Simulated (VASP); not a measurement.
CoSi12N16 (a cell with a defect), 29 atoms in the cell. The cell holds a defect, 29 atoms: a = 7.663 Å, b = 7.663 Å, c = 5.852 Å, α = 90.00°, β = 90.00°, γ = 120.00°. 

```yaml
Program: VASP 6.6.1
Task: single point
Functional: PBE
Potentials_or_basis: VASP PAW PBE potentials, release 64 (Si, N, Co)
Cutoff: 520 eV
k_mesh: 1 × 1 × 1
Occupations: fermi-dirac, width 0.01 eV
Spin: collinear spin, ferromagnetic start
Starting_moments: "[0.0, 0.0, 0.0, 0.0, 0.0, 0.0, 0.0, 0.0, 0.0, 0.0, -0.01, 0.0, 0.0, 0.0, 0.0, 0.01, 0.0, 0.0, 0.01, 0.0, 0.0, 0.0, 0.0, 0.0, 0.03, 0.0, 0.0, 0.0, 1.14] μB"
Fixed_moment: 1 μB
Dipole_correction: no
Further_INCAR_settings: ALGO = Normal; EDIFF = 1e-06; NBANDS = 92
```

Potentials or basis: VASP PAW PBE potentials, release 64 (Si, N, Co).

Run with:

```console
$ cat potpaw_PBE.64/Si/POTCAR potpaw_PBE.64/N/POTCAR potpaw_PBE.64/Co/POTCAR > POTCAR
$ mpirun -np 1 vasp_gam > vasp.out
```

Hardware: 1 thread of Intel(R) Xeon(R) Processor (Emerald Rapids) (shared host).

Task: Estimate the wall time of this run.

Result: Wall time 4.4 min on 1 thread of Intel(R) Xeon(R) Processor (Emerald Rapids) (shared host), peak memory 0.54 GiB. Counts: scf iterations 21, k points 1.
